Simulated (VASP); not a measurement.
The system is Sc.

```xyz
4
Lattice="5.1601 0.0000 0.0000 -2.5801 4.4688 0.0000 0.0000 0.0000 4.6248" Properties=species:S:1:pos:R:3 pbc="T T T"
Sc    0.0000    0.0000    1.1562
Sc    0.0000    0.0000    3.4686
Sc    0.0000    2.9792    3.4686
Sc    2.5801    1.4896    1.1562
```

- Program: VASP 6.6.1
- Task: relaxation of cell and atoms
- Functional: r2SCAN
- Potentials or basis: VASP PAW PBE potentials, release 64 (Sc_sv)
- Cutoff: 600 eV
- k mesh: 6 × 6 × 4
- Occupations: gaussian, width 0.1 eV
- Spin: no spin polarisation

At the start: pressure 0.8 GPa; volume 26.66 Å³/atom.

Where does the relaxation end?

Over 3 steps the energy falls by 21.3 meV/atom and the volume is 27.28 Å³/atom (+2.3 %); space group P6_3/mmc (No. 194, to 0.1 Å) before and after.

Step by step:
| step | energy change (eV) | largest force (eV/Å) | pressure (GPa) | volume (Å³) |
| --- | --- | --- | --- | --- |
| 1 | 0.0000 | 0.0000 | 0.77 | 106.65 |
| 2 | -0.0805 | 0.0000 | 0.11 | 108.55 |
| 3 | -0.0851 | 0.0000 | -0.07 | 109.14 |

Final structure:
```
Sc
1.0
     5.09557    0.00000    0.00000
    -2.54779    4.41290    0.00000
     0.00000    0.00000    4.85348
Sc
4
Direct
  0.00000 0.00000 0.25000
  0.00000 0.00000 0.75000
  0.33333 0.66667 0.75000
  0.66667 0.33333 0.25000
```

Caveat: the PAW data sets were made with another functional, which shifts forces and pressure a little.

Timing: the r2SCAN cell relaxation behind this (4 atoms in its input) needed 21 min of wall time on one MPI rank of AMD EPYC 7R43 (Zen 3). Launch command: `mpirun -np 1 vasp_std > vasp.out`. The host was shared, so the time is rough.
